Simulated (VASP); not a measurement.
# Fe (P6_3/mmc) in VASP: further runs

Fe is run at these levels: PBE; tasks: single point, relaxation of cell and atoms.

Program: VASP 6.6.1. These are calculated values, not measurements. Logs are shortened: lines on timing, memory, paths and dates and some standing lists are left out, and cuts for length are marked.

## (1) The cell of the first run

The structure is hexagonal, space group P6_3/mmc (No. 194). The conventional cell has a = 2.460 Å, b = 2.460 Å, c = 3.891 Å, α = 90.00°, β = 90.00°, γ = 120.00°. Fe (site symmetry -6m2) has 12 Fe at 2.41 to 2.46 Å within 3.2 Å.

## (2) Single point, PBE

Contents of INCAR:

```
PREC     = Accurate       # precision mode
ENCUT    = 520            # plane-wave cutoff, eV
EDIFF    = 1E-6           # SCF threshold, eV
ISMEAR   = 0              # smearing method
SIGMA    = 0.1            # smearing width, eV
LREAL    = F              # projectors in reciprocal space
LASPH    = T              # aspherical terms in the spheres
NELM     = 60             # most SCF steps
ALGO     = Normal         # electronic algorithm
ISIF     = 2              # what is computed and relaxed
LWAVE    = F              # write WAVECAR
LCHARG   = F              # write CHGCAR
GGA      = PE             # functional
NBANDS   = 15             # bands
```

Contents of KPOINTS:

```
Automatic mesh
0
Gamma
  18 18 12
```

Contents of POSCAR:

```
Fe
1.0
    2.4604103561      0.0000000000      0.0000000000
   -1.2302051781      2.1307778721      0.0000000000
    0.0000000000      0.0000000000      3.8906800526
Fe
2
Direct
    0.3333333333      0.6666666667      0.2500000000
    0.6666666667      0.3333333333      0.7500000000
```

Potentials or basis: VASP PAW PBE potentials, release 64 (Fe).

Started as:

```sh
$ cat potpaw_PBE.64/Fe/POTCAR > POTCAR
$ mpirun -np 1 vasp_std > vasp.out
```

OUTCAR:

```text
PREC = Accurate
   ENCUT = 520
   EDIFF = 1E-6
   ISMEAR = 0
   LREAL = F
   LASPH = T
   NELM = 60
   ISIF = 2
   GGA = PE

 ion  position               nearest neighbor table
   1  0.333  0.667  0.250-   2 2.41   2 2.41   2 2.41   2 2.41   2 2.41   2 2.41
   2  0.667  0.333  0.750-   1 2.41   1 2.41   1 2.41   1 2.41   1 2.41   1 2.41

  LATTYP: Found a hexagonal cell.
 ALAT       =     2.4604103561
 C/A-ratio  =     1.5813134760

  Lattice vectors:

 A1 = (   2.4604103561,   0.0000000000,   0.0000000000)
 A2 = (  -1.2302051781,   2.1307778721,   0.0000000000)
 A3 = (   0.0000000000,   0.0000000000,   3.8906800526)

Analysis of symmetry for initial positions (statically):
=====================================================================
 Subroutine PRICEL returns:
 Original cell was already a primitive cell.

 Routine SETGRP: Setting up the symmetry group for a
 hexagonal supercell.

 Subroutine GETGRP returns: Found 24 space group operations
 (whereof 12 operations were pure point group operations)
 out of a pool of 24 trial point group operations.

The static configuration has the point symmetry D_3d.
 The point group associated with its full space group is D_6h.

Analysis of symmetry for dynamics (positions and initial velocities):
=====================================================================
 Subroutine PRICEL returns:
 Original cell was already a primitive cell.

 Routine SETGRP: Setting up the symmetry group for a
 hexagonal supercell.

 Subroutine GETGRP returns: Found 24 space group operations
 (whereof 12 operations were pure point group operations)
 out of a pool of 24 trial point group operations.

The dynamic configuration has the point symmetry D_3d.
 The point group associated with its full space group is D_6h.

 Subroutine INISYM returns: Found 24 space group operations
 (whereof 12 operations are pure point group operations),
 and found     1 'primitive' translations

----------------------------------------------------------------------------------------

                                     Primitive cell

  volume of cell :      20.3972

  direct lattice vectors                    reciprocal lattice vectors
     2.460410356  0.000000000  0.000000000     0.406436267  0.234656088  0.000000000
    -1.230205178  2.130777872  0.000000000     0.000000000  0.469312176  0.000000000
     0.000000000  0.000000000  3.890680053     0.000000000  0.000000000  0.257024476

  length of vectors
     2.460410356  2.460410356  3.890680053     0.469312176  0.469312176  0.257024476

  position of ions in fractional coordinates (direct lattice)
     0.333333333  0.666666667  0.250000000
     0.666666667  0.333333333  0.750000000

  ion indices of the primitive-cell ions
   primitive index   ion index
                 1           1
                 2           2

----------------------------------------------------------------------------------------

 KPOINTS: Automatic mesh

Automatic generation of k-mesh.
 Grid dimensions read from file:
 generate k-points for:   18   18   12

 Generating k-lattice:

  Cartesian coordinates                     Fractional coordinates (reciprocal lattice)
     0.022579793  0.013036449  0.000000000     0.055555556  0.000000000  0.000000000
     0.000000000  0.026072899  0.000000000     0.000000000  0.055555556  0.000000000
     0.000000000  0.000000000  0.021418706     0.000000000  0.000000000  0.083333333

  Length of vectors
     0.026072899  0.026072899  0.021418706

  Shift w.r.t. Gamma in fractional coordinates (k-lattice)
     0.000000000  0.000000000  0.000000000

 Subroutine IBZKPT returns following result:
 ===========================================

 Found    259 irreducible k-points:

 Following reciprocal coordinates:
            Coordinates               Weight
  0.000000  0.000000  0.000000      1.000000
  0.055556  0.000000  0.000000      6.000000
  0.111111  0.000000  0.000000      6.000000
  0.166667 -0.000000  0.000000      6.000000
  0.222222  0.000000  0.000000      6.000000
  0.277778  0.000000  0.000000      6.000000
[... 16 lines left out ...]
  0.333333  0.111111  0.000000     12.000000
  0.388889  0.111111  0.000000     12.000000
 [... further k-points ...]
   k-points           NKPTS =    259   k-points in BZ     NKDIM =    259   number of bands    NBANDS=     15
   number of dos      NEDOS =    301   number of ions     NIONS =      2
   total plane-waves  NPLWV =   9720
   dimension x,y,z NGX =    18 NGY =   18 NGZ =   30
   dimension x,y,z NGXF=    36 NGYF=   36 NGZF=   60
   ions per type =               2
   NGX,Y,Z   is equivalent  to a cutoff of  12.16, 12.16, 12.82 a.u.
   NGXF,Y,Z  is equivalent  to a cutoff of  24.32, 24.32, 25.64 a.u.
 SYSTEM =  unknown system
   PREC   = accura    normal or accurate (medium, high low for compatibility)
   ISTART =      0    job   : 0-new  1-cont  2-samecut
   ICHARG =      2    charge: 1-file 2-atom 10-const
   ISPIN  =      1    spin polarized calculation?
   LNONCOLLINEAR =      F non collinear calculations
   LSORBIT =      F    spin-orbit coupling
   LASPH  =      T    aspherical Exc in radial PAW
   ENCUT  =  520.0 eV  38.22 Ry    6.18 a.u.   4.57  4.57  7.23*2*pi/ulx,y,z
   NELM   =     60;   NELMIN=  2; NELMDL= -5     # of ELM steps
   EDIFF  = 0.1E-05   stopping-criterion for ELM
   LREAL  =      F    real-space projection
   EDIFFG = 0.1E-04   stopping-criterion for IOM
   NSW    =      0    number of steps for IOM
   IBRION =     -1    ionic relax: 0-MD 1-quasi-New 2-CG
   NFREE  =      0    steps in history (QN), initial steepest desc. (CG)
   ISIF   =      2    stress and relaxation
   ISYM   =      2    0-nonsym 1-usesym 2-fastsym
   POTIM  = 0.5000    time-step for ionic-motion
   TEBEG  =    0.0;   TEEND  =   0.0 temperature during run
   PSTRESS=    0.0 pullay stress
   NELECT =      16.0000    total number of electrons
   NUPDOWN=      -1.0000    fix difference up-down
   EMIN   =  10.00;   EMAX   =-10.00  energy-range for DOS
   EFERMI =   0.00;   METHOD = LEGACY
   ISMEAR =     0;   SIGMA  =   0.10  broadening in eV -4-tet -1-fermi 0-gaus
   EFERMI_NEDOS =   21; number of points for ismear=-14 and -15
   IALGO  =     38    algorithm
   IMIX   =      4    mixing-type and parameters
     AMIX     =   0.40;   BMIX     =  1.00
     AMIX_MAG =   1.60;   BMIX_MAG =  1.00
  volume/ion in A,a.u.               =      10.20        68.82
  Fermi-wavevector in a.u.,A,eV,Ry     =   1.509817  2.853141 31.015139  2.279548
  Thomas-Fermi vector in A             =   2.620089
   LORBIT       =      0    0 simple, 1 ext, 2 COOP (PROOUT), +10 PAW based schemes
   GGA     = PE    functional components
   LHFCALC =     F    Hartree Fock is set to
   AEXX    =    0.0000 exact exchange contribution
   IVDW    =     0    specifies the selected vdW correction
   LEPSILON=     F    determine dielectric tensor
   LRPA    =     F    only Hartree local field effects (RPA)
 non-spin polarized calculation
 Gauss-broadening in eV      SIGMA  =   0.10
  energy-cutoff  :      520.00
  volume of cell :       20.40
 maximum number of plane-waves:       564
   NGX =  9   NGY =  9   NGZ = 15

 number of electron      16.0000007 magnetization

 Free energy of the ion-electron system (eV)
  ---------------------------------------------------
  ext. energy  EPLUGINS =         0.00000000
  ---------------------------------------------------
  free energy    TOTEN  =       -16.31262110 eV

  energy without entropy =      -16.29886689  energy(sigma->0) =      -16.30574400

 E-fermi :   6.8845     XC(G=0): -13.7874

 val. band max:        6.8685151970   @ k =   0.1111   0.0556   0.3333
 cond. band min:       6.8848365365   @ k =   0.4444   0.1111   0.4167
 fundamental gap:      0.0163213395
 Fermi energy:         6.8844987972

 k-point     1 :       0.0000    0.0000    0.0000
  band No.  band energies     occupation
      1      -2.0132      2.00000
      2       1.9719      2.00000
      3       5.2474      2.00000
      4       5.2474      2.00000
      5       5.3730      2.00000
      6       5.7110      2.00000
      7       5.7110      2.00000
      8       6.0513      2.00000
      9       6.0513      2.00000
     10       7.4349      0.00000
     11       7.6010      0.00000
     12       7.6010      0.00000
     13      15.6556      0.00000
     14      28.7934      0.00000
     15      32.4478      0.00000

 k-point     2 :       0.0556    0.0000    0.0000
  band No.  band energies     occupation
      1      -1.8982      2.00000
      2       2.0471      2.00000
      3       5.0777      2.00000
      4       5.3119      2.00000
      5       5.5175      2.00000
      6       5.6781      2.00000
      7       5.7675      2.00000
      8       5.9730      2.00000
      9       6.0065      2.00000
     10       6.6350      1.99958
     11       7.6228      0.00000
     12       8.5452      0.00000
     13      15.6618      0.00000
     14      28.3357      0.00000
     15      30.9233      0.00000

 k-point     3 :       0.1111    0.0000    0.0000
  band No.  band energies     occupation
      1      -1.5595      2.00000
      2       2.2570      2.00000
      3       4.8221      2.00000
      4       5.5008      2.00000
      5       5.5335      2.00000
      6       5.5628      2.00000
      7       5.7423      2.00000
      8       5.8848      2.00000
      9       5.9320      2.00000
     10       6.1580      2.00000
     11       7.6784      0.00000
     12       9.6622      0.00000
     13      15.6840      0.00000
     14      26.6927      0.00000
     15      29.7749      0.00000
[... 343 lines left out ...]
 k-point    23 :       0.3333    0.1111    0.0000
  band No.  band energies     occupation
      1       2.1706      2.00000
      2       2.8395      2.00000
      3       3.0069      2.00000
      4       4.1979      2.00000
      5       4.9198      2.00000
      6       5.4617      2.00000
      7       5.6814      2.00000
      8       7.2243      0.00000
      9       7.5758      0.00000
     10       7.8771      0.00000
     11       8.5603      0.00000
     12      14.4847      0.00000
     13      16.5991      0.00000
     14      18.2381      0.00000
     15      20.9759      0.00000

 k-point    24 :       0.3889    0.1111    0.0000
  band No.  band energies     occupation
      1       2.4930      2.00000
      2       2.7141      2.00000
      3       2.8472      2.00000
      4       4.4371      2.00000
      5       4.8877      2.00000
      6       5.3491      2.00000
      7       5.8194      2.00000
      8       7.5599      0.00000
      9       7.7471      0.00000
     10       7.8879      0.00000
     11       9.3903      0.00000
     12      12.9112      0.00000
     13      17.8991      0.00000
     14      18.7848      0.00000
     15      20.4374      0.00000

 [... further k-points ...]

------------------------ aborting loop because EDIFF is reached ----------------------------------------

  FORCE on cell =-STRESS in cart. coord.  units (eV):
  Direction    XX          YY          ZZ          XY          YZ          ZX
  --------------------------------------------------------------------------------------
  -------------------------------------------------------------------------------------
  Total       -0.0791789     -0.0791789     -0.0959087      0.0000000      0.0000000      0.0000000
  in kB       -6.2194015     -6.2194015     -7.5335077      0.0000000      0.0000000      0.0000000
  external PRESSURE =      -6.6574369 kB  Pullay stress =       0.0000000 kB

 VOLUME and BASIS-vectors are now :
 -----------------------------------------------------------------------------
  energy-cutoff  :      520.00
  volume of cell :       20.40
      direct lattice vectors                 reciprocal lattice vectors
     2.460410356  0.000000000  0.000000000     0.406436267  0.234656088  0.000000000
    -1.230205178  2.130777872  0.000000000     0.000000000  0.469312176  0.000000000
     0.000000000  0.000000000  3.890680053     0.000000000  0.000000000  0.257024476

 POSITION                                       TOTAL-FORCE (eV/Angst)
 -----------------------------------------------------------------------------------
     -0.00000      1.42052      0.97267        -0.000000      0.000000      0.000000
      1.23021      0.71026      2.91801         0.000000     -0.000000      0.000000
 -----------------------------------------------------------------------------------
    total drift:                               -0.000000     -0.000000     -0.000000

  FREE ENERGIE OF THE ION-ELECTRON SYSTEM (eV)
  ---------------------------------------------------
  free  energy   TOTEN  =       -16.3126211042 eV

  energy  without entropy=      -16.2988668945  energy(sigma->0) =      -16.30574400
```

Wall time 75 s (1 thread of Intel Xeon Platinum 8259CL at 2.50GHz (Skylake/Cascade Lake), shared host); peak memory 0.18 GiB.

Results:

```yaml
Free_energy: -16.3126 eV
Pressure: -0.7 GPa
Band_gap_on_the_k_mesh: zero (band 8 reaches 7.80 eV, above the bottom of band 9 at 5.89 eV)
```

Stress tensor (GPa, compression positive):
```
-0.62  0.00  0.00
 0.00 -0.62  0.00
 0.00  0.00 -0.75
```

Caveat: the run has no spin polarisation. Spin polarisation is off, so any magnetic state and its effect on volume and gap are missing.

[end of part 1 of 3]
